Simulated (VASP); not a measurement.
Input of a VASP 6.6.1 run:

INCAR

```
  PREC = Accurate
  ENCUT = 520
  EDIFF = 1E-7
  ISMEAR = 0
  SIGMA = 0.05
  LREAL = Auto
  LASPH = T
  NELM = 150
  ALGO = Normal
  ISIF = 2
  LWAVE = F
  LCHARG = T
  ISPIN = 2
  MAGMOM = 0 0 0 0 0 0 0 0 0 0 0 0 0 0 0 0 0
  LORBIT = 11
  GGA = PE
  LELF = T
  LVHAR = T
  NBANDS = 52
```

File KPOINTS:

```
Automatic mesh
0
Gamma
  2 2 2
```

The input POSCAR:

```
Si16C
1.0
    0.0000000000      5.4300000000      5.4300000000
    5.4300000000      0.0000000000      5.4300000000
    5.4300000000      5.4300000000      0.0000000000
Si C
16 1
Direct
    0.0053373849      0.0313508287     -0.0275038674
    0.1275749540      0.1314058932      0.1232500921
    0.0179672192      0.0126887661      0.4983112339
    0.1718535912      0.1307198895      0.6005309392
   -0.0108161142      0.5042267956      0.0199687845
    0.0532063536      0.6667334254      0.1597772560
    0.0203533149      0.5048555249      0.5325275322
    0.1313529466      0.6393457643      0.6502188766
    0.5028145488      0.0046552486     -0.0005906077
    0.6277340700      0.1592255985      0.0928931860
    0.5761654696     -0.0264599448      0.4592814917
    0.6437940147      0.1054372928      0.6263140884
    0.4587841621      0.5281302026      0.0004764273
    0.6148827808      0.6296253223      0.1169361878
    0.4898837017      0.4717964088      0.4905582873
    0.5795910681      0.6045197974      0.6297046961
    0.8003944751      0.7130141805      0.4204224678
```

Potentials or basis: VASP PAW PBE potentials, release 64 (Si, C).

The run is started by

```bash
$ cat potpaw_PBE.64/Si/POTCAR potpaw_PBE.64/C/POTCAR > POTCAR
$ mpirun -np 1 vasp_std > vasp.out
```

(1) What does it give for the band gap on the k mesh?

(2) Estimate the pressure.

(3) Estimate the largest force.

Results:

(1) 0.09 eV.

(2) 2.5 GPa.

(3) 0.267 eV/Å.

Caveat: the k points lie up to 0.50 Å⁻¹ apart.

Run time: the PBE single point behind this (17 atoms in its input) needed 12 min of wall time on one MPI rank of Intel Xeon Platinum 8259CL (Skylake/Cascade Lake). The host was shared with other jobs.
